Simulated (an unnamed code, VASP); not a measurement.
## Two plane-wave programs on Si2Mo

```
CELL_PARAMETERS angstrom
4.58547 0.00000 0.00000
-2.29274 3.97113 0.00000
0.00000 0.00000 6.57976
ATOMIC_POSITIONS crystal
Si 0.16387 0.83613 0.83333
Si 0.32775 0.16387 0.16667
Si 0.83613 0.67225 0.50000
Si 0.83613 0.16387 0.83333
Si 0.67225 0.83613 0.16667
Si 0.16387 0.32775 0.50000
Mo 0.50000 0.00000 0.50000
Mo 0.00000 0.50000 0.16667
Mo 0.50000 0.50000 0.83333
```

Alike in both runs: task relaxation of the atoms; functional PBEsol; k mesh 12 × 12 × 6; occupations gaussian, width 0.1 eV; no spin polarisation.

|  | VASP | unnamed code |
| --- | --- | --- |
| version | VASP 6.6.1 | unnamed code |
| potentials or method | VASP PAW PBE potentials, release 64 (Si, Mo_sv) | scalar-relativistic, plane waves, PAW |
| plane-wave cutoff (eV) | 520 | 420 |
| valence electrons in the cell | 66 | 66 |

```csv
,VASP,unnamed code,unnamed code less VASP
"gap on the k mesh at the Fermi level, each at its own relaxed structure (eV)",0.04,0.04,+0.003
```

VASP's potentials were made for PBE, not for PBEsol. The unnamed code's warnings: stress scf threshold loose.

Cost of the runs:

|  | VASP | unnamed code |
| --- | --- | --- |
| wall time | not given | 35 s |
| run on | 4 cores (one MPI rank each) | 2 threads |
| processor | AMD EPYC 9R45 (Zen 5) | Intel Xeon Platinum 8375C (Ice Lake) |
| launch command | `mpirun -np 4 vasp_std > vasp.out` | `dft run input.yaml --threads 2 --pin off --max-ram 5120MiB --backend cpu --events-out ev --progress --plain --runs-dir out` |

Each time is that of a single run on a host shared with other jobs, which can slow it. The unnamed code's time covers its whole relaxation, of 3 steps. The unnamed code was a development build.
